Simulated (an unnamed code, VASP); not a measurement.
# Ca2Sn2N in VASP and in the unnamed code

```
Ca Sn N
1.0
     3.54816    0.00000    0.00000
    -1.77408    3.07280    0.00000
     0.00000    0.00000   21.91603
Ca Sn N
4 4 2
Direct
  0.66667 0.33333 0.94268
  0.33333 0.66667 0.05732
  0.66667 0.33333 0.55732
  0.33333 0.66667 0.44268
  0.33333 0.66667 0.68441
  0.33333 0.66667 0.81559
  0.66667 0.33333 0.18441
  0.66667 0.33333 0.31559
  0.00000 0.00000 0.00000
  0.00000 0.00000 0.50000
```

Alike in both runs: functional PBE; k mesh 12 × 12 × 2; occupations gaussian, width 0.1 eV; no spin polarisation.

The unnamed code relaxed the structure, and its values are those at the end. VASP's run is a single point on that final structure, the one shown.

|  | VASP | unnamed code |
| --- | --- | --- |
| version | VASP 6.6.1 | unnamed code |
| potentials or method | VASP PAW PBE potentials, release 64 (Ca_sv, Sn_d, N) | scalar-relativistic, plane waves, PAW |
| plane-wave cutoff (eV) | 520 | 420 |
| valence electrons in the cell | 106 | 106 |

|  | VASP | unnamed code | unnamed code less VASP |
| --- | --- | --- | --- |
| gap on the k mesh at the Fermi level (eV) | none | none | - |
| pressure (GPa) | 0.1 | 0.0 | -0.14 |
| rms of the force components (eV/Å) | 0.015 | 0.000 | -0.0144 |

A gap of «none» marks a metal or a gap that the smearing closes.

Run times:

- unnamed code: 60 s of wall time on 1 thread of an AMD EPYC 9R45 (Zen 5), started by `dft run input.yaml --threads 1 --pin off --max-ram 2560MiB --backend cpu --events-out ev --progress --plain --runs-dir out`.

Each run was timed once on a host shared with other jobs, which can slow it. The unnamed code's time covers its whole relaxation, of 6 steps. The unnamed code was a development build.
